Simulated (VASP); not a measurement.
# Zn (I4/mmm) in VASP: a series of runs

Runs on Zn. Level: PBE. Tasks: single point, relaxation of shape and atoms at fixed volume.

Everything below comes from runs of VASP 6.6.1. Logs are shortened: lines on timing, memory, paths and dates and some standing lists are left out, and cuts for length are marked.

### Step 1. The cell of the first run

The structure is tetragonal, space group I4/mmm (No. 139). The conventional cell has a = 3.595 Å, b = 3.595 Å, c = 2.637 Å, α = 90.00°, β = 90.00°, γ = 90.00°. Zn (site symmetry 4/mmm) has 14 Zn at 2.64 to 3.59 Å within 3.6 Å.

### Step 2. Single point, PBE (17.04 Å³/atom)

Contents of INCAR:

```
SYSTEM = Zn
PREC = Accurate ; ENCUT = 520
EDIFF = 1E-6 ; ISMEAR = 0
SIGMA = 0.1 ; LREAL = .FALSE.
LASPH = .TRUE. ; NELM = 60
ALGO = Fast ; ISIF = 2
LWAVE = .FALSE. ; LCHARG = .FALSE.
GGA = PE ; NBANDS = 12
```

Contents of KPOINTS:

```
Automatic mesh
0
G
  26 26 26
  0 0 0
```

Contents of POSCAR:

```
Zn
1.0
   -1.7974685799      1.7974685799      1.3184910806
    1.7974685799     -1.7974685799      1.3184910806
    1.7974685799      1.7974685799     -1.3184910806
Zn
1
Direct
    0.5000000000      0.5000000000      0.0000000000
```

Potentials or basis: VASP PAW PBE potentials, release 64 (Zn).

On the command line:

```
> cat potpaw_PBE.64/Zn/POTCAR > POTCAR
> mpirun -np 1 vasp_std > vasp.out
```

OUTCAR:

```text
SYSTEM = Zn
   PREC = Accurate
   ENCUT = 520
   EDIFF = 1E-6
   ISMEAR = 0
   LREAL = .FALSE.
   LASPH = .TRUE.
   NELM = 60
   ISIF = 2
   GGA = PE

 ion  position               nearest neighbor table
   1  0.500  0.500  0.000-

  LATTYP: Found a body centered tetragonal cell.
 ALAT       =     3.5949371598
 C/A-ratio  =     0.7335266359

  Lattice vectors:

 A1 = (  -1.7974685799,   1.7974685799,   1.3184910806)
 A2 = (   1.7974685799,  -1.7974685799,   1.3184910806)
 A3 = (   1.7974685799,   1.7974685799,  -1.3184910806)

Analysis of symmetry for initial positions (statically):
=====================================================================
 Subroutine PRICEL returns:
 Original cell was already a primitive cell.

 Routine SETGRP: Setting up the symmetry group for a
 body centered tetragonal supercell.

 Subroutine GETGRP returns: Found 16 space group operations
 (whereof 16 operations were pure point group operations)
 out of a pool of 16 trial point group operations.

The static configuration has the point symmetry D_4h.

Analysis of symmetry for dynamics (positions and initial velocities):
=====================================================================
 Subroutine PRICEL returns:
 Original cell was already a primitive cell.

 Routine SETGRP: Setting up the symmetry group for a
 body centered tetragonal supercell.

 Subroutine GETGRP returns: Found 16 space group operations
 (whereof 16 operations were pure point group operations)
 out of a pool of 16 trial point group operations.

The dynamic configuration has the point symmetry D_4h.

 Subroutine INISYM returns: Found 16 space group operations
 (whereof 16 operations are pure point group operations),
 and found     1 'primitive' translations

----------------------------------------------------------------------------------------

                                     Primitive cell

  volume of cell :      17.0396

  direct lattice vectors                    reciprocal lattice vectors
    -1.797468580  1.797468580  1.318491081     0.000000000  0.278168979  0.379221375
     1.797468580 -1.797468580  1.318491081     0.278168979  0.000000000  0.379221375
     1.797468580  1.797468580 -1.318491081     0.278168979  0.278168979  0.000000000

  length of vectors
     2.863600063  2.863600063  2.863600063     0.470305041  0.470305041  0.393390343

  position of ions in fractional coordinates (direct lattice)
     0.500000000  0.500000000  0.000000000

  ion indices of the primitive-cell ions
   primitive index   ion index
                 1           1

----------------------------------------------------------------------------------------

 KPOINTS: Automatic mesh

Automatic generation of k-mesh.
 Grid dimensions read from file:
 generate k-points for:   26   26   26

 Generating k-lattice:

  Cartesian coordinates                     Fractional coordinates (reciprocal lattice)
     0.000000000  0.010698807  0.014585437     0.038461538 -0.000000000  0.000000000
     0.010698807  0.000000000  0.014585437    -0.000000000  0.038461538  0.000000000
     0.010698807  0.010698807  0.000000000     0.000000000  0.000000000  0.038461538

  Length of vectors
     0.018088655  0.018088655  0.015130398

  Shift w.r.t. Gamma in fractional coordinates (k-lattice)
     0.000000000  0.000000000  0.000000000

 Subroutine IBZKPT returns following result:
 ===========================================

 Found   1330 irreducible k-points:

 Following reciprocal coordinates:
            Coordinates               Weight
  0.000000  0.000000  0.000000      1.000000
  0.038462 -0.000000  0.000000      8.000000
  0.076923 -0.000000  0.000000      8.000000
  0.115385  0.000000 -0.000000      8.000000
  0.153846 -0.000000  0.000000      8.000000
  0.192308 -0.000000  0.000000      8.000000
[... 16 lines left out ...]
  0.346154  0.038462  0.000000     16.000000
  0.384615  0.038462  0.000000     16.000000
 [... further k-points ...]
   k-points           NKPTS =   1330   k-points in BZ     NKDIM =   1330   number of bands    NBANDS=     12
   number of dos      NEDOS =    301   number of ions     NIONS =      1
   total plane-waves  NPLWV =  13824
   dimension x,y,z NGX =    24 NGY =   24 NGZ =   24
   dimension x,y,z NGXF=    48 NGYF=   48 NGZF=   48
   ions per type =               1
   NGX,Y,Z   is equivalent  to a cutoff of  13.93, 13.93, 13.93 a.u.
   NGXF,Y,Z  is equivalent  to a cutoff of  27.87, 27.87, 27.87 a.u.
 SYSTEM =  Zn
   PREC   = accura    normal or accurate (medium, high low for compatibility)
   ISTART =      0    job   : 0-new  1-cont  2-samecut
   ICHARG =      2    charge: 1-file 2-atom 10-const
   ISPIN  =      1    spin polarized calculation?
   LNONCOLLINEAR =      F non collinear calculations
   LSORBIT =      F    spin-orbit coupling
   LASPH  =      T    aspherical Exc in radial PAW
   ENCUT  =  520.0 eV  38.22 Ry    6.18 a.u.   5.32  5.32  5.32*2*pi/ulx,y,z
   NELM   =     60;   NELMIN=  2; NELMDL= -5     # of ELM steps
   EDIFF  = 0.1E-05   stopping-criterion for ELM
   LREAL  =      F    real-space projection
   EDIFFG = 0.1E-04   stopping-criterion for IOM
   NSW    =      0    number of steps for IOM
   IBRION =     -1    ionic relax: 0-MD 1-quasi-New 2-CG
   NFREE  =      0    steps in history (QN), initial steepest desc. (CG)
   ISIF   =      2    stress and relaxation
   ISYM   =      2    0-nonsym 1-usesym 2-fastsym
   POTIM  = 0.5000    time-step for ionic-motion
   TEBEG  =    0.0;   TEEND  =   0.0 temperature during run
   PSTRESS=    0.0 pullay stress
   NELECT =      12.0000    total number of electrons
   NUPDOWN=      -1.0000    fix difference up-down
   EMIN   =  10.00;   EMAX   =-10.00  energy-range for DOS
   EFERMI =   0.00;   METHOD = LEGACY
   ISMEAR =     0;   SIGMA  =   0.10  broadening in eV -4-tet -1-fermi 0-gaus
   EFERMI_NEDOS =   21; number of points for ismear=-14 and -15
   IALGO  =     68    algorithm
   IMIX   =      4    mixing-type and parameters
     AMIX     =   0.40;   BMIX     =  1.00
     AMIX_MAG =   1.60;   BMIX_MAG =  1.00
  volume/ion in A,a.u.               =      17.04       114.99
  Fermi-wavevector in a.u.,A,eV,Ry     =   1.456516  2.752416 28.863935  2.121439
  Thomas-Fermi vector in A             =   2.573425
   LORBIT       =      0    0 simple, 1 ext, 2 COOP (PROOUT), +10 PAW based schemes
   GGA     = PE    functional components
   LHFCALC =     F    Hartree Fock is set to
   AEXX    =    0.0000 exact exchange contribution
   IVDW    =     0    specifies the selected vdW correction
   LEPSILON=     F    determine dielectric tensor
   LRPA    =     F    only Hartree local field effects (RPA)
 non-spin polarized calculation
 RMM-DIIS sequential band-by-band and
 Gauss-broadening in eV      SIGMA  =   0.10
  energy-cutoff  :      520.00
  volume of cell :       17.04
 maximum number of plane-waves:       474
 NGX is ok and might be reduce to    24

 number of electron      12.0000002 magnetization

 Free energy of the ion-electron system (eV)
  ---------------------------------------------------
  ext. energy  EPLUGINS =         0.00000000
  ---------------------------------------------------
  free energy    TOTEN  =        -1.06784364 eV

  energy without entropy =       -1.06623097  energy(sigma->0) =       -1.06703731

 E-fermi :   2.2081     XC(G=0): -10.9534

 val. band max:        2.2054140335   @ k =   0.5000   0.5000   0.3846
 cond. band min:       2.2085142860   @ k =   0.3077   0.3077   0.0769
 fundamental gap:      0.0031002524
 Fermi energy:         2.2080738235

 k-point     1 :       0.0000    0.0000    0.0000
  band No.  band energies     occupation
      1      -7.2034      2.00000
      2      -5.3966      2.00000
      3      -5.2015      2.00000
      4      -4.8513      2.00000
      5      -4.8513      2.00000
      6      -4.6464      2.00000
      7      15.4870      0.00000
      8      15.4870      0.00000
      9      18.3430      0.00000
     10      19.8980      0.00000
     11      24.2818      0.00000
     12      25.6920      0.00000

 k-point     2 :       0.0385   -0.0000    0.0000
  band No.  band energies     occupation
      1      -7.1517      2.00000
      2      -5.3907      2.00000
      3      -5.1933      2.00000
      4      -4.8559      2.00000
      5      -4.8555      2.00000
      6      -4.6496      2.00000
      7      15.2770      0.00000
      8      15.3761      0.00000
      9      18.6395      0.00000
     10      20.0140      0.00000
     11      23.8565      0.00000
     12      24.8981      0.00000

 k-point     3 :       0.0769   -0.0000    0.0000
  band No.  band energies     occupation
      1      -6.9976      2.00000
      2      -5.3740      2.00000
      3      -5.1702      2.00000
      4      -4.8678      2.00000
      5      -4.8668      2.00000
      6      -4.6586      2.00000
      7      14.8092      0.00000
      8      15.0901      0.00000
      9      19.3647      0.00000
     10      20.1299      0.00000
     11      22.5137      0.00000
     12      23.6291      0.00000

 k-point     4 :       0.1154    0.0000   -0.0000
  band No.  band energies     occupation
      1      -6.7441      2.00000
      2      -5.3506      2.00000
      3      -5.1367      2.00000
      4      -4.8811      2.00000
      5      -4.8802      2.00000
      6      -4.6722      2.00000
      7      14.2792      0.00000
      8      14.7166      0.00000
      9      19.2450      0.00000
     10      20.3114      0.00000
     11      21.7848      0.00000
     12      22.3676      0.00000

 k-point     5 :       0.1538   -0.0000    0.0000
  band No.  band energies     occupation
      1      -6.4007      2.00000
      2      -5.3279      2.00000
      3      -5.0999      2.00000
      4      -4.8910      2.00000
      5      -4.8775      2.00000
      6      -4.6888      2.00000
      7      13.7690      0.00000
      8      14.3221      0.00000
      9      17.4267      0.00000
     10      20.9607      0.00000
     11      21.3740      0.00000
     12      21.6295      0.00000
[... 228 lines left out ...]
      1      -5.4883      2.00000
      2      -5.3624      2.00000
      3      -4.8153      2.00000
      4      -4.7623      2.00000
      5      -4.6701      2.00000
      6      -3.8479      2.00000
      7      10.4275      0.00000
      8      12.4334      0.00000
      9      13.8076      0.00000
     10      16.9368      0.00000
     11      18.4286      0.00000
     12      23.2663      0.00000

 k-point    22 :       0.3077    0.0385    0.0000
  band No.  band energies     occupation
      1      -5.5147      2.00000
      2      -5.4024      2.00000
      3      -4.7796      2.00000
      4      -4.7454      2.00000
      5      -4.5920      2.00000
      6      -3.0370      2.00000
      7       8.6712      0.00000
      8      12.2106      0.00000
      9      13.3728      0.00000
     10      16.4472      0.00000
     11      17.7891      0.00000
     12      23.2875      0.00000

 k-point    23 :       0.3462    0.0385    0.0000
  band No.  band energies     occupation
      1      -5.5525      2.00000
      2      -5.4413      2.00000
      3      -4.7935      2.00000
      4      -4.6803      2.00000
      5      -4.5240      2.00000
      6      -2.1106      2.00000
      7       7.0049      0.00000
      8      12.0360      0.00000
      9      12.9587      0.00000
     10      16.1053      0.00000
     11      17.2846      0.00000
     12      23.3677      0.00000

 k-point    24 :       0.3846    0.0385    0.0000
  band No.  band energies     occupation
      1      -5.5872      2.00000
      2      -5.4736      2.00000
      3      -4.8045      2.00000
      4      -4.6247      2.00000
      5      -4.4709      2.00000
      6      -1.0928      2.00000
      7       5.4427      0.00000
      8      11.8852      0.00000
      9      12.6091      0.00000
     10      15.8811      0.00000
     11      16.9389      0.00000
     12      23.5092      0.00000

 [... further k-points ...]

------------------------ aborting loop because EDIFF is reached ----------------------------------------

  FORCE on cell =-STRESS in cart. coord.  units (eV):
  Direction    XX          YY          ZZ          XY          YZ          ZX
  --------------------------------------------------------------------------------------
  -------------------------------------------------------------------------------------
  Total       -0.4725382     -0.4725382     -0.4556178      0.0000000     -0.0000000      0.0000000
  in kB      -44.4311696    -44.4311696    -42.8402015      0.0000000     -0.0000000      0.0000000
  external PRESSURE =     -43.9008469 kB  Pullay stress =       0.0000000 kB

 VOLUME and BASIS-vectors are now :
 -----------------------------------------------------------------------------
  energy-cutoff  :      520.00
  volume of cell :       17.04
      direct lattice vectors                 reciprocal lattice vectors
    -1.797468580  1.797468580  1.318491081     0.000000000  0.278168979  0.379221375
     1.797468580 -1.797468580  1.318491081     0.278168979  0.000000000  0.379221375
     1.797468580  1.797468580 -1.318491081     0.278168979  0.278168979  0.000000000

 POSITION                                       TOTAL-FORCE (eV/Angst)
 -----------------------------------------------------------------------------------
      0.00000      0.00000      1.31849         0.000000      0.000000     -0.000000
 -----------------------------------------------------------------------------------
    total drift:                               -0.000000      0.000000      0.000000

  FREE ENERGIE OF THE ION-ELECTRON SYSTEM (eV)
  ---------------------------------------------------
  free  energy   TOTEN  =        -1.0678436441 eV

  energy  without entropy=       -1.0662309706  energy(sigma->0) =       -1.06703731
```

Run time: 72 s. Hardware: 1 thread of Intel Xeon 6975P-C (Granite Rapids), shared host; peak memory 0.36 GiB.

Results:

```
Free energy            : -1.0678 eV
Pressure               : -4.4 GPa
Band gap on the k mesh : zero (bands 6 and 7 overlap by 5.99 eV)
```

Caveat: the cell stands under tension.

### Step 3. Relaxation of shape and atoms at fixed volume, PBE (13.63 Å³/atom)

This run uses another cell than the first one, of 13.63 Å³/atom.

Contents of INCAR:

```
ALGO = Fast
EDIFF = 1E-6
EDIFFG = -0.01
ENCUT = 600
GGA = PE
IBRION = 2
ISIF = 4
ISMEAR = 0
LASPH = True
LCHARG = False
LREAL = False
LWAVE = False
NELM = 80
NSW = 50
PREC = Accurate
SIGMA = 0.1
```

Contents of KPOINTS:

```
k-points
0
Gamma
  26 26 26
```

Contents of POSCAR:

```
Zn
1.0
   -1.6381106795      1.6381106795      1.2699988127
    1.6381106795     -1.6381106795      1.2699988127
    1.6381106795      1.6381106795     -1.2699988127
Zn
1
Direct
    0.5000000000      0.5000000000      0.0000000000
```

Potentials or basis: VASP PAW PBE potentials, release 64 (Zn).

On the command line:

```
> cat potpaw_PBE.64/Zn/POTCAR > POTCAR
> mpirun -np 1 vasp_std > vasp.out
```

Run time: 2.4 min. Hardware: 1 thread of Intel Xeon 6975P-C (Granite Rapids), shared host; peak memory 0.35 GiB.

The run converged. Its results:

* Free energy: -1.0270 eV
* Energy gained by relaxing: 1.0 meV/atom
* Ionic steps: 4
* Pressure after relaxing: 11.7 GPa
* Band gap on the k mesh: zero (bands 6 and 7 overlap by 5.56 eV)

Stress tensor (GPa, compression positive):
```
11.72  0.00  0.00
 0.00 11.72  0.00
 0.00  0.00 11.61
```

The path:
```csv
step,energy change (eV),largest force (eV/Å),pressure (GPa),volume (Å³)
1,0.0000,0.0000,11.98,13.63
2,-0.0006,0.0000,12.05,13.63
3,-0.0010,0.0000,11.73,13.63
4,-0.0010,0.0000,11.68,13.63
```

Final structure:
```
CELL_PARAMETERS angstrom
-1.62583 1.62583 1.28925
1.62583 -1.62583 1.28925
1.62583 1.62583 -1.28925
ATOMIC_POSITIONS crystal
Zn 0.50000 0.50000 0.00000
```

Levels at points of the mesh, in eV from the Fermi level:
```tsv
k point	band 2	band 3	band 4	band 5	band 6	band 7	band 8	band 9	band 10
(0.00, 0.00, 0.00)	-8.35	-7.89	-7.75	-7.75	-7.29	16.75	16.75	19.64	21.33
(0.50, 0.00, 0.00)	-8.58	-7.52	-7.08	-7.06	-2.38	0.58	11.15	11.98	15.08
(0.50, 0.50, 0.00)	-7.92	-7.91	-7.54	-7.06	-3.89	-2.20	17.40	18.72	21.13
(0.50, 0.50, 0.50)	-8.78	-7.13	-7.13	-7.04	2.19	2.19	5.82	7.30	10.71
```

### Step 4. Relaxation of shape and atoms at fixed volume, PBE (14.10 Å³/atom)

This run uses another cell than the first one, of 14.10 Å³/atom.

Contents of INCAR:

```
ALGO = Fast
EDIFF = 1E-7
EDIFFG = -0.01
ENCUT = 600
GGA = PE
IBRION = 2
ISIF = 4
ISMEAR = 0
LASPH = T
LCHARG = F
LREAL = F
LWAVE = F
NELM = 80
NSW = 50
PREC = Accurate
SIGMA = 0.1
```

KPOINTS is that of step 3.

Contents of POSCAR:

```
Zn
1.0
   -1.6607966489      1.6607966489      1.2776608834
    1.6607966489     -1.6607966489      1.2776608834
    1.6607966489      1.6607966489     -1.2776608834
Zn
1
Direct
    0.5000000000      0.5000000000      0.0000000000
```

On the command line:

```
> cat potpaw_PBE.64/Zn/POTCAR > POTCAR
> mpirun -np 1 vasp_std > vasp.out
```

Wall time 3 min (1 thread of Intel Xeon 6975P-C (Granite Rapids), shared host); peak memory 0.36 GiB.

It converged, with:

```yaml
Free_energy: -1.0561 eV
Energy_gained_by_relaxing: 0.4 meV/atom
Ionic_steps: 4
Pressure_after_relaxing: 8.3 GPa
Band_gap_on_the_k_mesh: zero (bands 6 and 7 overlap by 5.98 eV)
```

The path:
```csv
step,energy change (eV),largest force (eV/Å),pressure (GPa),volume (Å³)
1,0.0000,0.0000,8.61,14.10
2,-0.0003,0.0000,8.42,14.10
3,-0.0004,0.0000,8.23,14.10
4,-0.0004,0.0000,8.26,14.10
```

Final structure:
```yaml
crystal:
  lattice:
    - [-1.65436, 1.65436, 1.28762]
    - [1.65436, -1.65436, 1.28762]
    - [1.65436, 1.65436, -1.28762]
  atoms:
    - { symbol: Zn, position: [0.50000, 0.50000, 0.00000] }
```

Levels at points of the mesh, in eV from the Fermi level:
```tsv
k point	band 4	band 5	band 6	band 7	band 8	band 9
(0.00, 0.00, 0.00)	-7.61	-7.61	-7.21	16.05	16.05	18.94
(0.50, 0.00, 0.00)	-7.03	-6.97	-2.16	0.64	10.86	11.68
(0.50, 0.50, 0.00)	-7.45	-6.99	-3.75	-2.34	17.46	18.90
(0.50, 0.50, 0.50)	-7.05	-6.98	2.04	2.04	5.30	7.09
```

### Step 5. Summary

| task | cell | cutoff (eV) | gap on the mesh (eV) | pressure (GPa) |
| --- | --- | --- | --- | --- |
| single point | a = 2.864 Å, angles 102.2, 102.2, 125.2°, 1 atom | 520 | none | -4.4 |
| relaxation of shape and atoms at fixed volume | relaxed from a = 2.642 Å, angles 103.4, 103.4, 122.5°, 1 atom | 600 | none | 11.7 |
| relaxation of shape and atoms at fixed volume | relaxed from a = 2.674 Å, angles 103.2, 103.2, 122.9°, 1 atom | 600 | none | 8.3 |

Alike in all rows: level PBE; potentials or basis VASP PAW PBE potentials, release 64 (Zn); no spin polarisation; k mesh 26 × 26 × 26; smearing gaussian 0.1 eV.

Caveats: the cell stands under tension (at least some runs).

Absolute energies hang on the potentials; compare differences alone.

The gap in the log of VASP goes by the Fermi energy; the results here count the filled bands.